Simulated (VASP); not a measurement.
# Ta in VASP: single point with LDA

Aim: the single point of Ta with LDA.

Program: VASP 6.6.1. These are calculated values, not measurements. Logs are shortened: lines on timing, memory, paths and dates and some standing lists are left out, and cuts for length are marked.

## (1) The cell of the first run

The cell holds a slab with vacuum, 6 atoms: a = 4.600 Å, b = 4.600 Å, c = 19.902 Å, α = 90.00°, β = 90.00°, γ = 120.00°.

## (2) Single point, LDA

Contents of INCAR:

```
SYSTEM = Ta
PREC     = Accurate       ! precision mode
ENCUT    = 400            ! plane-wave cutoff, eV
EDIFF    = 1E-6           ! SCF threshold, eV
ISMEAR   = 0              ! smearing method
SIGMA    = 0.1            ! smearing width, eV
LREAL    = .FALSE.        ! projectors in reciprocal space
LASPH    = .TRUE.         ! aspherical terms in the spheres
NELM     = 120            ! most SCF steps
ALGO     = Normal         ! electronic algorithm
ISIF     = 2              ! what is computed and relaxed
LWAVE    = .FALSE.        ! write WAVECAR
LCHARG   = .TRUE.         ! write CHGCAR
LDIPOL   = .TRUE.       
IDIPOL   = 3            
DIPOL    = 0.5 0.5 0.315
LELF     = .TRUE.         ! ELF
LVHAR    = .TRUE.       
LVACPOTAV= .TRUE.       
NBANDS   = 42             ! bands
GGA_COMPAT= .FALSE.      
NELMDL   = -8
```

Contents of KPOINTS:

```
regular mesh
0
G
  6 6 1
  0 0 0
```

Contents of POSCAR:

```
Ta
1.0
    4.6002247516      0.0000000000      0.0000000000
   -2.3001123758      3.9839114980      0.0000000000
    0.0000000000      0.0000000000     19.9017722141
Ta
6
Direct
    0.6666666667      0.3333333333      0.2009871260
    0.3333333333      0.6666666667      0.2481697053
    0.0000000000      0.0000000000      0.2953522846
    0.6666666667      0.3333333333      0.3395777425
    0.3333333333      0.6666666667      0.3810648002
    0.0000000000      0.0000000000      0.4221620127
```

Potentials or basis: VASP PAW LDA potentials, release 64 (Ta_pv).

On the command line:

```bash
$ cat potpaw_LDA.64/Ta_pv/POTCAR > POTCAR
$ mpirun -np 1 vasp_std > vasp.out
```

OUTCAR:

```text
SYSTEM = Ta
   PREC = Accurate
   ENCUT = 400
   EDIFF = 1E-6
   ISMEAR = 0
   LREAL = .FALSE.
   LASPH = .TRUE.
   NELM = 120
   ISIF = 2
   NELMDL = -8

 ion  position               nearest neighbor table
   1  0.667  0.333  0.201-   4 2.76   2 2.82   2 2.82   2 2.82   3 3.25   3 3.25   3 3.25
   2  0.333  0.667  0.248-   5 2.64   1 2.82   1 2.82   3 2.82   3 2.82   3 2.82   1 2.82   4 3.22
                             4 3.22   4 3.22
   3  0.000  0.000  0.295-   6 2.52   4 2.80   4 2.80   4 2.80   2 2.82   2 2.82   2 2.82   5 3.16
                             5 3.16   5 3.16   1 3.25   1 3.25   1 3.25
   4  0.667  0.333  0.340-   1 2.76   5 2.78   5 2.78   5 2.78   3 2.80   3 2.80   3 2.80   6 3.12
                             6 3.12   6 3.12   2 3.22   2 3.22   2 3.22
   5  0.333  0.667  0.381-   2 2.64   6 2.78   6 2.78   6 2.78   4 2.78   4 2.78   4 2.78   3 3.16
                             3 3.16   3 3.16
   6  0.000  0.000  0.422-   3 2.52   5 2.78   5 2.78   5 2.78   4 3.12   4 3.12   4 3.12

  LATTYP: Found a hexagonal cell.
 ALAT       =     4.6002247516
 C/A-ratio  =     4.3262608435

  Lattice vectors:

 A1 = (   4.6002247516,   0.0000000000,   0.0000000000)
 A2 = (  -2.3001123758,   3.9839114980,   0.0000000000)
 A3 = (   0.0000000000,   0.0000000000,  19.9017722141)

Analysis of symmetry for initial positions (statically):
=====================================================================
 Subroutine PRICEL returns:
 Original cell was already a primitive cell.

 Routine SETGRP: Setting up the symmetry group for a
 hexagonal supercell.

 Subroutine GETGRP returns: Found  6 space group operations
 (whereof  6 operations were pure point group operations)
 out of a pool of 24 trial point group operations.

The static configuration has the point symmetry C_3v.

Analysis of symmetry for dynamics (positions and initial velocities):
=====================================================================
 Subroutine PRICEL returns:
 Original cell was already a primitive cell.

 Routine SETGRP: Setting up the symmetry group for a
 hexagonal supercell.

 Subroutine GETGRP returns: Found  6 space group operations
 (whereof  6 operations were pure point group operations)
 out of a pool of 24 trial point group operations.

The dynamic configuration has the point symmetry C_3v.

 Subroutine INISYM returns: Found  6 space group operations
 (whereof  6 operations are pure point group operations),
 and found     1 'primitive' translations

----------------------------------------------------------------------------------------
[... 93 lines left out ...]
   PSTRESS=    0.0 pullay stress
   NELECT =      66.0000    total number of electrons
   NUPDOWN=      -1.0000    fix difference up-down
   EMIN   =  10.00;   EMAX   =-10.00  energy-range for DOS
   EFERMI =   0.00;   METHOD = LEGACY
   ISMEAR =     0;   SIGMA  =   0.10  broadening in eV -4-tet -1-fermi 0-gaus
   EFERMI_NEDOS =   21; number of points for ismear=-14 and -15
   IALGO  =     38    algorithm
   IMIX   =      4    mixing-type and parameters
     AMIX     =   0.40;   BMIX     =  1.00
     AMIX_MAG =   1.60;   BMIX_MAG =  1.00
  volume/ion in A,a.u.               =      60.79       410.23
  Fermi-wavevector in a.u.,A,eV,Ry     =   0.925968  1.749826 11.665863  0.857417
  Thomas-Fermi vector in A             =   2.051880
   LORBIT       =      0    0 simple, 1 ext, 2 COOP (PROOUT), +10 PAW based schemes
   GGA     = CA    functional components
   LHFCALC =     F    Hartree Fock is set to
   AEXX    =    0.0000 exact exchange contribution
   IVDW    =     0    specifies the selected vdW correction
   LEPSILON=     F    determine dielectric tensor
   LRPA    =     F    only Hartree local field effects (RPA)
 non-spin polarized calculation
 Gauss-broadening in eV      SIGMA  =   0.10
  energy-cutoff  :      400.00
  volume of cell :      364.74
 maximum number of plane-waves:      6667
 NGX is ok and might be reduce to    30

 dipolmoment           0.000000      0.000000     -0.002042 electrons x Angstroem

 number of electron      65.9999971 magnetization

 dipolmoment           0.000000      0.000000      0.020251 electrons x Angstroem

 Free energy of the ion-electron system (eV)
  ---------------------------------------------------
  ext. energy  EPLUGINS =         0.00000000
  ---------------------------------------------------
  free energy    TOTEN  =       -69.63139935 eV

  energy without entropy =      -69.60643069  energy(sigma->0) =      -69.61891502

 E-fermi :  -0.9550     XC(G=0):  -4.8807

 val. band max:       -0.9586688800   @ k =   0.3333   0.3333   0.0000
 cond. band min:      -0.9141250187   @ k =   0.0000   0.0000   0.0000
 fundamental gap:      0.0445438613
 Fermi energy:        -0.9550076483

 k-point     1 :       0.0000    0.0000    0.0000
  band No.  band energies     occupation
      1     -35.4433      2.00000
      2     -35.3598      2.00000
      3     -35.1100      2.00000
      4     -35.1100      2.00000
      5     -34.9834      2.00000
      6     -34.9834      2.00000
[... 304 lines left out ...]
     41       1.0771      0.00000
     42       1.1491      0.00000

------------------------ aborting loop because EDIFF is reached ----------------------------------------

  FORCE on cell =-STRESS in cart. coord.  units (eV):
  Direction    XX          YY          ZZ          XY          YZ          ZX
  --------------------------------------------------------------------------------------
  -------------------------------------------------------------------------------------
  Total       -5.2862422     -5.2862422     -3.2791923      0.0000000      0.0000000     -0.0000000
  in kB      -23.2207989    -23.2207989    -14.4044602      0.0000000      0.0000000     -0.0000000
  external PRESSURE =     -20.2820193 kB  Pullay stress =       0.0000000 kB

 VOLUME and BASIS-vectors are now :
 -----------------------------------------------------------------------------
  energy-cutoff  :      400.00
  volume of cell :      364.74
      direct lattice vectors                 reciprocal lattice vectors
     4.600224752  0.000000000  0.000000000     0.217380683  0.125504796  0.000000000
    -2.300112376  3.983911498  0.000000000     0.000000000  0.251009592  0.000000000
     0.000000000  0.000000000 19.901772214     0.000000000  0.000000000  0.050246782

 POSITION                                       TOTAL-FORCE (eV/Angst)
 -----------------------------------------------------------------------------------
      2.30011      1.32797      4.00000         0.000000     -0.000000      2.080536
     -0.00000      2.65594      4.93902        -0.000000     -0.000000     -0.268498
      0.00000      0.00000      5.87803        -0.000000      0.000000     -2.028623
      2.30011      1.32797      6.75820         0.000000      0.000000      0.033481
     -0.00000      2.65594      7.58386        -0.000000      0.000000      0.057337
      0.00000      0.00000      8.40177        -0.000000      0.000000      0.125767
 -----------------------------------------------------------------------------------
    total drift:                               -0.000000      0.000000     -0.000206

  FREE ENERGIE OF THE ION-ELECTRON SYSTEM (eV)
  ---------------------------------------------------
  free  energy   TOTEN  =       -69.6313993526 eV

  energy  without entropy=      -69.6064306936  energy(sigma->0) =      -69.61891502

 vacuum level on the upper side and lower side of the slab         2.978         2.779
```

It took 6.2 min on 1 thread of Intel Xeon 8481C, shared host; peak memory 0.28 GiB.

Results:

| Property | Result |
| --- | --- |
| Free energy | -69.6314 eV |
| Largest force | 2.081 eV/Å |

Forces in eV/Å, atoms in the order of the input:
```
Ta   0.000  0.000  2.081
Ta   0.000  0.000 -0.268
Ta   0.000  0.000 -2.029
Ta   0.000  0.000  0.033
Ta   0.000  0.000  0.057
Ta   0.000  0.000  0.126
```

Caveat: spin-orbit coupling is left out, which moves the levels of the heavy elements.
